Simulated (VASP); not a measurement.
# NiO (Fm-3m) in VASP: notebook

The runs below take NiO through single point, with PBE+U.

Program: VASP 6.6.1. These are calculated values, not measurements. Logs are shortened: lines on timing, memory, paths and dates and some standing lists are left out, and cuts for length are marked.

## Step 1: The cell of the first run

The structure is cubic, space group Fm-3m (No. 225). The conventional cell has a = 4.109 Å, b = 4.109 Å, c = 4.109 Å, α = 90.00°, β = 90.00°, γ = 90.00°. Ni (site symmetry m-3m) has 6 O at 2.05 Å within 2.7 Å. O (site symmetry m-3m) has 6 Ni at 2.05 Å within 2.7 Å.

## Step 2: Single point, PBE+U, collinear spin, ferromagnetic start

Input file INCAR:

```
PREC = Accurate
ENCUT = 600
EDIFF = 1E-6
ISMEAR = 0
SIGMA = 0.0441
LREAL = False
LASPH = True
NELM = 200
ALGO = Normal
ISIF = 2
LWAVE = False
LCHARG = False
ISPIN = 2
MAGMOM = 1.7 1.7 0 0
LORBIT = 11
LMAXMIX = 4
LDAU = True
LDAUTYPE = 2
LDAUL = 2 -1
LDAUU = 5.08 0
LDAUJ = 0 0
LDAUPRINT = 1
GGA = PE
NBANDS = 28
GGA_COMPAT = False
```

Input file KPOINTS:

```
Automatic mesh
0
Gamma
  6 6 5
```

Input file POSCAR:

```
NiO
1.0
    2.0543573300      2.0543573300      0.0000000000
   -2.0543573300      2.0543573300      0.0000000000
    0.0000000000      0.0000000000      4.1087146700
Ni O
2 2
Direct
    0.0000000000      0.0000000000      0.0000000000
    0.5000000000      0.5000000000      0.5000000000
    0.0000000000      0.0000000000      0.5000000000
    0.5000000000      0.5000000000      0.0000000000
```

Potentials or basis: VASP PAW PBE potentials, release 64 (Ni, O).

On the command line:

```bash
$ cat potpaw_PBE.64/Ni/POTCAR potpaw_PBE.64/O/POTCAR > POTCAR
$ mpirun -np 1 vasp_std > vasp.out
```

OUTCAR:

```text
PREC = Accurate
   ENCUT = 600
   EDIFF = 1E-6
   ISMEAR = 0
   LREAL = False
   LASPH = True
   NELM = 200
   ISIF = 2
   ISPIN = 2
   LORBIT = 11
   GGA = PE

 ion  position               nearest neighbor table
   1  0.000  0.000  0.000-   4 2.05   4 2.05   4 2.05   4 2.05   3 2.05   3 2.05   2 2.91   2 2.91
                             2 2.91   2 2.91   2 2.91   2 2.91   2 2.91   2 2.91
   2  0.500  0.500  0.500-   3 2.05   3 2.05   3 2.05   3 2.05   4 2.05   4 2.05   1 2.91   1 2.91
                             1 2.91   1 2.91   1 2.91   1 2.91   1 2.91   1 2.91
   3  0.000  0.000  0.500-   2 2.05   2 2.05   2 2.05   2 2.05   1 2.05   1 2.05
   4  0.500  0.500  0.000-   1 2.05   1 2.05   1 2.05   1 2.05   2 2.05   2 2.05

  LATTYP: Found a simple tetragonal cell.
 ALAT       =     2.9052999980
 C/A-ratio  =     1.4142135658

  Lattice vectors:

 A1 = (   2.0543573300,   2.0543573300,   0.0000000000)
 A2 = (  -2.0543573300,   2.0543573300,   0.0000000000)
 A3 = (   0.0000000000,   0.0000000000,   4.1087146700)

Analysis of symmetry for initial positions (statically):
=====================================================================
 Subroutine PRICEL returns following result:

  LATTYP: Found a face centered cubic cell.
 ALAT       =     4.1087146650
[... 12 lines left out ...]
 Subroutine GETGRP returns: Found 16 space group operations
 (whereof 16 operations were pure point group operations)
 out of a pool of 16 trial point group operations.

The static configuration has the point symmetry D_4h.

Analysis of symmetry for dynamics (positions and initial velocities):
=====================================================================
 Subroutine PRICEL returns following result:

  LATTYP: Found a face centered cubic cell.
 ALAT       =     4.1087146650
[... 12 lines left out ...]
 Subroutine GETGRP returns: Found 16 space group operations
 (whereof 16 operations were pure point group operations)
 out of a pool of 16 trial point group operations.

The dynamic configuration has the point symmetry D_4h.

Analysis of structural, dynamic, and magnetic symmetry:
=====================================================================
 Subroutine PRICEL returns following result:

  LATTYP: Found a face centered cubic cell.
 ALAT       =     4.1087146650
[... 12 lines left out ...]
 Subroutine GETGRP returns: Found 16 space group operations
 (whereof 16 operations were pure point group operations)
 out of a pool of 16 trial point group operations.

The overall configuration has the point symmetry D_4h.

 Subroutine INISYM returns: Found 16 space group operations
 (whereof 16 operations are pure point group operations),
 and found     2 'primitive' translations

----------------------------------------------------------------------------------------

                                     Primitive cell

  volume of cell :      17.3404

  direct lattice vectors                    reciprocal lattice vectors
     0.000000000 -2.054357330 -2.054357335    -0.243385117 -0.243385117 -0.243385117
     2.054357330  0.000000000 -2.054357335     0.243385117  0.243385117 -0.243385117
     2.054357330 -2.054357330  0.000000000     0.243385117 -0.243385117  0.243385117

[... 141 lines left out ...]
 -0.0000  0.9800 -0.0000 -0.0000 -0.0000
  0.0000 -0.0000  0.1634 -0.0000  0.0000
  0.0000 -0.0000 -0.0000  0.9800  0.0000
 -0.0000 -0.0000  0.0000  0.0000  0.1636

 occupancies and eigenvectors

  o =  0.1634  v =  0.0000  0.0000  0.0000  0.0000  0.0000  0.0000 -0.0000  1.0000 -0.0000 -0.0000      0.0000  0.0000  0.0000  0.0000  0.0000  0.0000  0.0000  0.0000  0.0000  0.0000
  o =  0.1636  v =  0.0000  0.0000  0.0000  0.0000  0.0000  0.0000  0.0000  0.0000 -0.0000  1.0000      0.0000  0.0000  0.0000  0.0000  0.0000  0.0000  0.0000  0.0000  0.0000  0.0000
  o =  0.9800  v =  0.0000  0.0000  0.0000  0.0000  0.0000  0.0000  0.9967  0.0000 -0.0813 -0.0000      0.0000  0.0000  0.0000  0.0000  0.0000  0.0000  0.0000  0.0000  0.0000  0.0000
  o =  0.9800  v =  0.0000  0.0000  0.0000  0.0000  0.0000  0.0000 -0.0813 -0.0000 -0.9967  0.0000      0.0000  0.0000  0.0000  0.0000  0.0000  0.0000  0.0000  0.0000  0.0000  0.0000
  o =  0.9800  v =  0.0000  0.0000  0.0000  0.0000  0.0000  1.0000  0.0000  0.0000  0.0000  0.0000      0.0000  0.0000  0.0000  0.0000  0.0000  0.0000  0.0000  0.0000  0.0000  0.0000
  o =  0.9819  v =  1.0000  0.0000  0.0000  0.0000  0.0000  0.0000  0.0000  0.0000  0.0000  0.0000      0.0000  0.0000  0.0000  0.0000  0.0000  0.0000  0.0000  0.0000  0.0000  0.0000
  o =  0.9819  v =  0.0000  0.1610  0.0000 -0.9869 -0.0000  0.0000  0.0000  0.0000  0.0000  0.0000      0.0000  0.0000  0.0000  0.0000  0.0000  0.0000  0.0000  0.0000  0.0000  0.0000
  o =  0.9819  v =  0.0000  0.9869  0.0000  0.1610 -0.0000  0.0000  0.0000  0.0000  0.0000  0.0000      0.0000  0.0000  0.0000  0.0000  0.0000  0.0000  0.0000  0.0000  0.0000  0.0000
  o =  1.0402  v =  0.0000  0.0000 -1.0000  0.0000  0.0000  0.0000  0.0000  0.0000  0.0000  0.0000      0.0000  0.0000  0.0000  0.0000  0.0000  0.0000  0.0000  0.0000  0.0000  0.0000
  o =  1.0402  v =  0.0000  0.0000  0.0000 -0.0000  1.0000  0.0000  0.0000  0.0000  0.0000  0.0000      0.0000  0.0000  0.0000  0.0000  0.0000  0.0000  0.0000  0.0000  0.0000  0.0000

atom =   2  type =  1  l = 2

 onsite density matrix

spin component  1

  0.9819 -0.0000 -0.0000  0.0000  0.0000
 -0.0000  0.9819 -0.0000  0.0000 -0.0000
 -0.0000 -0.0000  1.0402 -0.0000  0.0000
  0.0000  0.0000 -0.0000  0.9819  0.0000
  0.0000 -0.0000  0.0000  0.0000  1.0402

spin component  2

  0.9800 -0.0000  0.0000  0.0000 -0.0000
 -0.0000  0.9800  0.0000  0.0000 -0.0000
  0.0000  0.0000  0.1634  0.0000  0.0000
  0.0000  0.0000  0.0000  0.9800  0.0000
 -0.0000 -0.0000  0.0000  0.0000  0.1636

 occupancies and eigenvectors

  o =  0.1634  v =  0.0000  0.0000  0.0000  0.0000  0.0000  0.0000 -0.0000  1.0000  0.0000 -0.0000      0.0000  0.0000  0.0000  0.0000  0.0000  0.0000  0.0000  0.0000  0.0000  0.0000
  o =  0.1636  v =  0.0000  0.0000  0.0000  0.0000  0.0000  0.0000  0.0000  0.0000  0.0000  1.0000      0.0000  0.0000  0.0000  0.0000  0.0000  0.0000  0.0000  0.0000  0.0000  0.0000
  o =  0.9800  v =  0.0000  0.0000  0.0000  0.0000  0.0000  0.0000  0.0918 -0.0000  0.9958 -0.0000      0.0000  0.0000  0.0000  0.0000  0.0000  0.0000  0.0000  0.0000  0.0000  0.0000
  o =  0.9800  v =  0.0000  0.0000  0.0000  0.0000  0.0000  0.0000  0.9958 -0.0000 -0.0918 -0.0000      0.0000  0.0000  0.0000  0.0000  0.0000  0.0000  0.0000  0.0000  0.0000  0.0000
  o =  0.9800  v =  0.0000  0.0000  0.0000  0.0000  0.0000  1.0000  0.0000  0.0000  0.0000  0.0000      0.0000  0.0000  0.0000  0.0000  0.0000  0.0000  0.0000  0.0000  0.0000  0.0000
  o =  0.9819  v =  1.0000  0.0000  0.0000  0.0000  0.0000  0.0000  0.0000  0.0000  0.0000  0.0000      0.0000  0.0000  0.0000  0.0000  0.0000  0.0000  0.0000  0.0000  0.0000  0.0000
  o =  0.9819  v =  0.0000  0.5684 -0.0000  0.8228 -0.0000  0.0000  0.0000  0.0000  0.0000  0.0000      0.0000  0.0000  0.0000  0.0000  0.0000  0.0000  0.0000  0.0000  0.0000  0.0000
  o =  0.9819  v =  0.0000 -0.8228 -0.0000  0.5684  0.0000  0.0000  0.0000  0.0000  0.0000  0.0000      0.0000  0.0000  0.0000  0.0000  0.0000  0.0000  0.0000  0.0000  0.0000  0.0000
  o =  1.0402  v =  0.0000  0.0000 -1.0000 -0.0000  0.0000  0.0000  0.0000  0.0000  0.0000  0.0000      0.0000  0.0000  0.0000  0.0000  0.0000  0.0000  0.0000  0.0000  0.0000  0.0000
  o =  1.0402  v =  0.0000 -0.0000 -0.0000 -0.0000 -1.0000  0.0000  0.0000  0.0000  0.0000  0.0000      0.0000  0.0000  0.0000  0.0000  0.0000  0.0000  0.0000  0.0000  0.0000  0.0000

 number of electron      32.0000010 magnetization       4.0000256

 Free energy of the ion-electron system (eV)
  ---------------------------------------------------
  ext. energy  EPLUGINS =         0.00000000
  ---------------------------------------------------
  free energy    TOTEN  =       -20.54838621 eV

  energy without entropy =      -20.54838621  energy(sigma->0) =      -20.54838621

 E-fermi :   8.0228     XC(G=0): -12.9398

 val. band max:        7.7188936505   @ k =   0.5000   0.0000   0.4000
 cond. band min:       9.5377168442   @ k =   0.0000   0.0000   0.0000
 fundamental gap:      1.8188231937
 Fermi energy:         8.0227672769

 spin component 1

 k-point     1 :       0.0000    0.0000    0.0000
  band No.  band energies     occupation
      1     -11.8789      1.00000
      2     -10.5449      1.00000
      3       1.5432      1.00000
      4       2.0370      1.00000
      5       2.0373      1.00000
      6       2.2697      1.00000
[... 1481 lines left out ...]
     27      30.1634      0.00000
     28      30.1634      0.00000

 [... further k-points ...]

------------------------ aborting loop because EDIFF is reached ----------------------------------------

  FORCE on cell =-STRESS in cart. coord.  units (eV):
  Direction    XX          YY          ZZ          XY          YZ          ZX
  --------------------------------------------------------------------------------------
  -------------------------------------------------------------------------------------
  Total        3.1719159      3.1719159      3.1693254     -0.0000000     -0.0000000      0.0000000
  in kB      146.5359855    146.5359855    146.4163139     -0.0000000     -0.0000000      0.0000000
  external PRESSURE =     146.4960950 kB  Pullay stress =       0.0000000 kB

 VOLUME and BASIS-vectors are now :
 -----------------------------------------------------------------------------
  energy-cutoff  :      600.00
  volume of cell :       34.68
      direct lattice vectors                 reciprocal lattice vectors
     2.054357330  2.054357330  0.000000000     0.243385117  0.243385117  0.000000000
    -2.054357330  2.054357330  0.000000000    -0.243385117  0.243385117  0.000000000
     0.000000000  0.000000000  4.108714670     0.000000000  0.000000000  0.243385117

 POSITION                                       TOTAL-FORCE (eV/Angst)
 -----------------------------------------------------------------------------------
      0.00000      0.00000      0.00000        -0.000000      0.000000      0.000000
      0.00000      2.05436      2.05436         0.000000     -0.000000      0.000000
      0.00000      0.00000      2.05436         0.000000      0.000000      0.000000
      0.00000      2.05436      0.00000        -0.000000      0.000000     -0.000000
 -----------------------------------------------------------------------------------
    total drift:                                0.000000     -0.000000     -0.000000

  FREE ENERGIE OF THE ION-ELECTRON SYSTEM (eV)
  ---------------------------------------------------
  free  energy   TOTEN  =       -20.5483862127 eV

  energy  without entropy=      -20.5483862127  energy(sigma->0) =      -20.54838621

 total charge

# of ion       s       p       d       tot
------------------------------------------
    1        0.359   0.464   8.264   9.087
    2        0.359   0.464   8.264   9.087
    3        1.545   3.510   0.000   5.054
    4        1.545   3.510   0.000   5.054
--------------------------------------------------
tot          3.807   7.947  16.527  28.282

 magnetization (x)

# of ion       s       p       d       tot
------------------------------------------
    1        0.012   0.014   1.757   1.783
    2        0.012   0.014   1.757   1.783
    3        0.021   0.184   0.000   0.206
    4        0.021   0.184   0.000   0.206
--------------------------------------------------
tot          0.066   0.397   3.514   3.978
```

It took 45 s on 1 thread of Intel Xeon 8481C, shared host; peak memory 0.2 GiB.

What came out:

| Quantity | Value |
| --- | --- |
| Free energy | -20.5484 eV |
| Pressure | 14.6 GPa |
| Band gap on the k mesh | 1.82 eV |
| Net moment | 4.00 μB per cell |
| Site moments | Ni +1.78; O +0.21 μB |
| Valence electrons inside the program's atomic spheres | Ni 9.09; O 5.05 |

Levels at points of the mesh, in eV from the valence-band top:
Spin up:
```csv
k point,band 16,band 17,band 18,band 19,band 20,band 21
"(0.00, 0.00, 0.00)",-1.88,-1.88,-1.88,2.84,7.24,11.79
"(0.50, 0.00, 0.00)",-2.21,-0.17,-0.17,8.32,8.32,11.88
"(0.50, 0.50, 0.00)",-3.31,-3.31,-3.31,7.24,7.24,11.79
```
Spin down:
```csv
k point,band 10,band 11,band 12,band 13,band 14,band 15,band 16,band 17,band 18,band 19
"(0.00, 0.00, 0.00)",-2.65,-2.65,-1.47,-1.47,-1.47,1.82,1.82,2.31,2.88,3.21
"(0.50, 0.00, 0.00)",-3.13,-2.25,-2.25,-1.47,-1.47,2.63,2.63,4.46,4.46,8.77
"(0.50, 0.50, 0.00)",-2.93,-2.65,-2.65,-2.65,-2.65,2.31,2.31,2.88,2.88,7.85
```

Eigenvalues of the final occupation matrices:
```
    site  spin  trace               eigenvalues
site 1 d     1   5.03  0.98 0.98 0.98 1.04 1.04
site 1 d     2   3.27  0.16 0.16 0.98 0.98 0.98
site 2 d     1   5.03  0.98 0.98 0.98 1.04 1.04
site 2 d     2   3.27  0.16 0.16 0.98 0.98 0.98
```

Caveat: the cell stands under pressure. The state reached can hang on the start; a lower one may exist.

## Step 3: Single point, PBE+U, collinear spin, ferromagnetic start

Input file INCAR:

```
SYSTEM = NiO
ALGO = Normal
EDIFF = 1E-6
ENCUT = 600
GGA = PE
GGA_COMPAT = .False.
ISIF = 2
ISMEAR = 0
ISPIN = 2
LASPH = .True.
LCHARG = .False.
LDAU = .True.
LDAUJ = 0 0
LDAUL = 2 -1
LDAUPRINT = 1
LDAUTYPE = 2
LDAUU = 5.08 0
LMAXMIX = 4
LORBIT = 11
LREAL = .False.
LWAVE = .False.
MAGMOM = 1.7 1.7 0 0
NBANDS = 28
NELM = 200
PREC = Accurate
SIGMA = 0.0441
```

Input file KPOINTS:

```
k-points
0
Gamma
  6 6 5
  0 0 0
```

POSCAR is that of step 2.

Potentials or basis: VASP PAW PBE potentials, release 64 (Ni, O).

On the command line:

```bash
$ cat potpaw_PBE.64/Ni/POTCAR potpaw_PBE.64/O/POTCAR > POTCAR
$ mpirun -np 1 vasp_std > vasp.out
```

It took 41 s on 1 thread of Intel Xeon 8481C, shared host; peak memory 0.2 GiB.

It converged, with:

```yaml
Free_energy: -20.5484 eV
Pressure: 14.6 GPa
Band_gap_on_the_k_mesh: 1.82 eV
Net_moment: 4.00 μB per cell
Site_moments: Ni +1.78; O +0.21 μB
Valence_electrons_inside_the_program's_atomic_spheres: Ni 9.09; O 5.05
```

Levels at points of the mesh, in eV from the valence-band top:
Spin up:
```
           k point  band 16  band 17  band 18  band 19  band 20  band 21
(0.00, 0.00, 0.00)    -1.88    -1.88    -1.88     2.84     7.24    11.79
(0.50, 0.00, 0.00)    -2.21    -0.17    -0.17     8.32     8.32    11.88
(0.50, 0.50, 0.00)    -3.31    -3.31    -3.31     7.24     7.24    11.79
```
Spin down:
| k point | band 10 | band 11 | band 12 | band 13 | band 14 | band 15 | band 16 | band 17 | band 18 | band 19 |
| --- | --- | --- | --- | --- | --- | --- | --- | --- | --- | --- |
| (0.00, 0.00, 0.00) | -2.65 | -2.65 | -1.47 | -1.47 | -1.47 | 1.82 | 1.82 | 2.31 | 2.88 | 3.21 |
| (0.50, 0.00, 0.00) | -3.13 | -2.25 | -2.25 | -1.47 | -1.47 | 2.63 | 2.63 | 4.46 | 4.46 | 8.77 |
| (0.50, 0.50, 0.00) | -2.93 | -2.65 | -2.65 | -2.65 | -2.65 | 2.31 | 2.31 | 2.88 | 2.88 | 7.85 |

Eigenvalues of the final occupation matrices:
```
    site  spin  trace               eigenvalues
site 1 d     1   5.03  0.98 0.98 0.98 1.04 1.04
site 1 d     2   3.27  0.16 0.16 0.98 0.98 0.98
site 2 d     1   5.03  0.98 0.98 0.98 1.04 1.04
site 2 d     2   3.27  0.16 0.16 0.98 0.98 0.98
```

Caveat: the cell stands under pressure. A k mesh can miss the band edges.
